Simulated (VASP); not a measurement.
Here is a VASP 6.6.1 calculation.

POSCAR

```
As
1.0
    1.7945024343      1.0360564635      5.0701718799
   -1.7945024343      1.0360564635      5.0701718799
    0.0000000000     -2.0721129270      5.0701718799
As
2
Direct
    0.7884621921      0.7884621921      0.7884621921
    0.2115378079      0.2115378079      0.2115378079
```

The input INCAR.step1:

```
SYSTEM = As
PREC = Accurate
ENCUT = 520
ISMEAR = -1
SIGMA = 0.05
LREAL = .FALSE.
LASPH = .TRUE.
NELM = 100
NBANDS = 12
GGA = PE
ALGO = Normal
EDIFF = 1E-4
LWAVE = .TRUE.
LCHARG = .FALSE.
```

INCAR.step2

```
SYSTEM = As
PREC = Accurate
ENCUT = 520
EDIFF = 1E-6
ISMEAR = -1
SIGMA = 0.05
LREAL = .FALSE.
LASPH = .TRUE.
NELM = 100
ALGO = Normal
ISIF = 2
LWAVE = .FALSE.
LCHARG = .TRUE.
METAGGA = R2SCAN
LMIXTAU = .TRUE.
LELF = .TRUE.
LVHAR = .TRUE.
NBANDS = 12
ISTART = 1
```

File KPOINTS:

```
Automatic mesh
0
G
  11 11 11
  0 0 0
```

Potentials or basis: VASP PAW PBE potentials, release 64 (As).

Command:

```bash
$ cat potpaw_PBE.64/As/POTCAR > POTCAR
$ cp INCAR.step1 INCAR
$ mpirun -np 1 vasp_std > vasp.out
$ cp INCAR.step2 INCAR
$ mpirun -np 1 vasp_std > vasp.out
```

Task: Predict the pressure.

Result: 0.1 GPa.

Task: What does it give for the largest force?

Result: 0.061 eV/Å.

Forces on the atoms (eV/Å):
```
As   0.000  0.000 -0.061
As   0.000  0.000  0.061
```

Caveat: the PAW data sets were made with another functional, which shifts forces and pressure a little.

The r2SCAN single point behind this (2 atoms in its input) took 5.3 min (wall time) on one MPI rank of Intel Xeon 6975P-C (Granite Rapids). The host was shared, so the time is rough.
